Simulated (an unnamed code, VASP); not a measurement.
## Two plane-wave programs on InGa2N3

The input INCAR:

```
SYSTEM = InGa2N3
ALGO = Normal ; EDIFF = 1E-7
EDIFFG = -0.04 ; ENCUT = 1330
GGA = PE ; GGA_COMPAT = .False.
IBRION = 2 ; ISIF = 3
ISMEAR = 0 ; LASPH = .True.
LCHARG = .False. ; LREAL = .False.
LWAVE = .False. ; NELM = 120
NELMIN = 4 ; NSW = 90
PREC = Accurate ; SIGMA = 0.1
```

File KPOINTS:

```
k-points
0
Gamma
  6 6 4
  0 0 0
```

POSCAR

```
InGa2N3
1.0
    4.9060318900      0.0000000000      0.0000000000
   -2.4530159500      4.2487482500      0.0000000000
    0.0000000000      0.0000000000      5.1362807500
In Ga N
1 2 3
Direct
    0.0000000000      0.0000000000      0.0000000000
    0.3333333300      0.6666666700      0.5000000000
    0.6666666700      0.3333333300      0.5000000000
    0.5000000000      0.0000000000      0.5000000000
    0.0000000000      0.5000000000      0.5000000000
    0.5000000000      0.5000000000      0.5000000000
```

Input for the unnamed code:

```yaml
crystal:
  lattice:
    - [4.90603189, 0.0, 0.0]
    - [-2.45301595, 4.24874825, 0.0]
    - [0.0, 0.0, 5.13628075]
  atoms:
    - { symbol: In, position: [0.0, 0.0, 0.0] }
    - { symbol: Ga, position: [0.33333333, 0.66666667, 0.5] }
    - { symbol: Ga, position: [0.66666667, 0.33333333, 0.5] }
    - { symbol: "N", position: [0.5, 0.0, 0.5] }
    - { symbol: "N", position: [0.0, 0.5, 0.5] }
    - { symbol: "N", position: [0.5, 0.5, 0.5] }
basis:
  ecutwfc: 420
kpoints:
  mp_grid: { grid: [6, 6, 4] }
hamiltonian:
  xc: pbe
scf:
  occupations: { method: gaussian, width: 0.1 }
  lower_state_search: "off"
output:
  forces: true
  stress: true
  eigenvalues: true
relax:
  adjacent_minimum: "off"
  f_tol: 0.04
  max_steps: 70
  cell: { stress_tol: 0.4 }
```

Alike in both runs: task relaxation of cell and atoms; functional PBE; k mesh 6 × 6 × 4; occupations gaussian, width 0.1 eV; no spin polarisation.

|  | VASP | unnamed code |
| --- | --- | --- |
| version | VASP 6.6.1 | unnamed code |
| potentials or method | VASP PAW PBE potentials, release 64 (In_d, Ga_d, N_h) | scalar-relativistic, plane waves, PAW |
| plane-wave cutoff (eV) | 1330 | 420 |
| valence electrons in the cell | 54 | 54 |

```csv
,VASP,unnamed code,unnamed code less VASP
"gap on the k mesh at the Fermi level, each at its own relaxed structure (eV)",none,none,-
relaxed volume (Å³/atom),18.61,18.83,+0.215
relaxed length of the cell vector where the two differ most in proportion (Å),3.279,3.304,+0.0255
```

A gap of «none» marks a metal or a gap that the smearing closes.

Cost of the runs:

|  | unnamed code | VASP |
| --- | --- | --- |
| wall time | 57 s | not given |
| run on | 1 thread | 1 core |
| processor | Intel Xeon Platinum 8488C (Sapphire Rapids) | Intel Xeon 6975P-C (Granite Rapids) |
| launch command | `dft run input.yaml --threads 1 --pin off --max-ram 2560MiB --backend cpu --events-out ev --progress --plain --runs-dir out` | `mpirun -np 1 vasp_std > vasp.out` |

Each run was timed once on a shared host, so it is rough. The unnamed code's time covers its whole relaxation, of 15 steps. The unnamed code was a development build. These times show the scale of the cost.
